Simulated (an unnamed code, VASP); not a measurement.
## Rb2CuRh2Br2 in VASP and in the unnamed code

```
CELL_PARAMETERS angstrom
0.00000 7.04770 0.00000
7.90798 -3.52385 0.00000
0.00000 0.00000 -7.06521
ATOMIC_POSITIONS crystal
Rb 0.36720 0.73440 0.00000
Rb 0.13280 0.26560 0.50000
Rb 0.63280 0.26560 0.00000
Rb 0.86720 0.73440 0.50000
Cu 0.00000 0.00000 0.00000
Cu 0.50000 0.00000 0.50000
Rh 0.22100 0.00000 0.77900
Rh 0.27900 0.00000 0.27900
Rh 0.77900 0.00000 0.22100
Rh 0.72100 0.00000 0.72100
Br 0.15550 0.31100 0.00000
Br 0.34450 0.68900 0.50000
Br 0.84450 0.68900 0.00000
Br 0.65550 0.31100 0.50000
```

Alike in both runs: task single point; functional PBE; k mesh 5 × 5 × 5; no spin polarisation.

```csv
,VASP,unnamed code
version,VASP 6.6.1,unnamed code
potentials or method,"VASP PAW PBE potentials, release 64 (Rb_sv, Cu, Rh_pv, Br)",PAW plane waves
plane-wave cutoff (eV),520,420
occupations,"fermi-dirac, width 0.1 eV",fermi-dirac
valence electrons in the cell,146,170
```

```csv
,VASP,unnamed code,unnamed code less VASP
pressure (GPa),2.7,2.6,-0.11
"traceless stress, the component that is largest in VASP (GPa)",0.41,0.43,+0.021
rms of the force components (eV/Å),0.906,0.894,-0.0120
```

Atom by atom the forces differ by 0.013 eV/Å (rms over components). VASP's potentials hold 146 valence electrons a cell and the unnamed code's 170, so a difference there can come from the potentials and not from the codes.
